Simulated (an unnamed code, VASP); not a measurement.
**One calculation of Pt, two programs**

File INCAR:

```
PREC = Accurate
ENCUT = 520
EDIFF = 1E-7
ISMEAR = -1
SIGMA = 0.05
LREAL = False
LASPH = True
NELM = 150
ALGO = Normal
ISIF = 2
LWAVE = False
LCHARG = False
ISPIN = 2
MAGMOM = 1
LORBIT = 11
LMAXMIX = 4
GGA = B5
ALDAX = 1.0
AGGAX = 1.0
AGGAC = 1.0
ALDAC = 0.0
NBANDS = 15
```

The input KPOINTS:

```
regular mesh
0
Gamma
  22 22 22
```

POSCAR

```
Pt
1.0
    0.0000000000      2.0781764368      2.0781764368
    2.0781764368      0.0000000000      2.0781764368
    2.0781764368      2.0781764368      0.0000000000
Pt
1
Direct
    0.0000000000      0.0000000000      0.0000000000
```

Input for the unnamed code:

```yaml
crystal:
  lattice:
    - [0.0, 2.0781764368, 2.0781764368]
    - [2.0781764368, 0.0, 2.0781764368]
    - [2.0781764368, 2.0781764368, 0.0]
  atoms:
    - { symbol: Pt, position: [0.0, 0.0, 0.0], spin: 1.0 }
hamiltonian:
  xc: blyp
  pseudopotentials:
    kind: paw
    paw:
      Pt: "pseudopotentials/Pt.paw"
basis:
  ecutwfc: 420
  fft_grid_basis: typed
kpoints:
  mp_grid: { grid: [22, 22, 22], shift: [0, 0, 0] }
magnetization:
  spin_polarized: true
scf:
  occupations: { method: fermi_dirac, width: 0.05 }
output:
  stress: true
```

Alike in both runs: task single point; functional BLYP; k mesh 22 × 22 × 22; occupations fermi-dirac, width 0.05 eV; collinear spin.

```csv
,VASP,unnamed code
version,VASP 6.6.1,unnamed code
potentials or method,"VASP PAW PBE potentials, release 64 (Pt)","plane waves (420 eV) with PAW, scalar-relativistic"
plane-wave cutoff (eV),520,420
valence electrons in the cell,10,18
```

|  | VASP | unnamed code | unnamed code less VASP |
| --- | --- | --- | --- |
| pressure (GPa) | -11.6 | -12.3 | -0.65 |
| net moment per atom (μB) | 0.00 | 0.00 | -0.002 |

VASP's potentials were made for PBE, not for BLYP. VASP's potentials hold 10 valence electrons a cell and the unnamed code's 18, so a difference there can come from the potentials and not from the codes. The unnamed code's warnings: seeded moment not kept.

Neither program's run includes spin-orbit coupling.
